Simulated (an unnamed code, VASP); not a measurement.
Two plane-wave programs on CdS

Contents of INCAR:

```
ALGO = Normal
EDIFF = 1E-6
ENCUT = 500
GGA = PS
GGA_COMPAT = F
ISIF = 2
ISMEAR = 0
LASPH = T
LCHARG = F
LREAL = F
LWAVE = F
NBANDS = 16
NELM = 120
PREC = Accurate
SIGMA = 0.05
```

KPOINTS

```
k-points
0
Gamma
  6 6 6
```

The input POSCAR:

```
CdS
1.0
    0.0000000000      2.9961014869      2.9961014869
    2.9961014869      0.0000000000      2.9961014869
    2.9961014869      2.9961014869      0.0000000000
Cd S
1 1
Direct
    0.0000000000      0.0000000000      0.0000000000
    0.2500000000      0.2500000000      0.2500000000
```

Input for the unnamed code:

```yaml
crystal:
  lattice:
    - [0.0, 2.9961014869, 2.9961014869]
    - [2.9961014869, 0.0, 2.9961014869]
    - [2.9961014869, 2.9961014869, 0.0]
  atoms:
    - { symbol: Cd, position: [0.0, 0.0, 0.0] }
    - { symbol: S, position: [0.25, 0.25, 0.25] }
basis:
  ecutwfc: 420
kpoints:
  mp_grid: { grid: [6, 6, 6] }
hamiltonian:
  xc: pbesol
scf:
  occupations: { method: gaussian, width: 0.05 }
output:
  forces: true
  stress: true
  eigenvalues: true
```

Alike in both runs: task single point; functional PBEsol; k mesh 6 × 6 × 6; occupations gaussian, width 0.05 eV; no spin polarisation.

|  | VASP | unnamed code |
| --- | --- | --- |
| version | VASP 6.6.1 | unnamed code |
| potentials or method | VASP PAW PBE potentials, release 64 (Cd, S) | scalar-relativistic, plane waves, PAW |
| plane-wave cutoff (eV) | 500 | 420 |
| valence electrons in the cell | 18 | 26 |

```csv
,VASP,unnamed code,unnamed code less VASP
gap on the k mesh at the Fermi level (eV),0.84,0.83,-0.001
least direct gap on the mesh (eV),0.84,0.83,-0.001
pressure (GPa),-4.0,-4.3,-0.27
```

VASP's potentials were made for PBE, not for PBEsol. With one functional, cell and mesh, what is left measures potentials, basis and numerics. VASP's potentials hold 18 valence electrons a cell and the unnamed code's 26, so a difference there can come from the potentials and not from the codes.

Time and hardware:

|  | unnamed code | VASP |
| --- | --- | --- |
| wall time | 2.6 s | not given |
| run on | 1 thread | 1 core |
| processor | not recorded | Intel Xeon 8259CL |
| launch command | `dft run input.yaml --threads 1 --pin off --max-ram 1228MiB --backend cpu --events-out ev --progress --plain --runs-dir out` | `mpirun -np 1 vasp_std > vasp.out` |

Each run was timed once on a host shared with other jobs, which can slow it. A time includes anything else that the run computed. The unnamed code was a development build. These times show the scale of the cost.
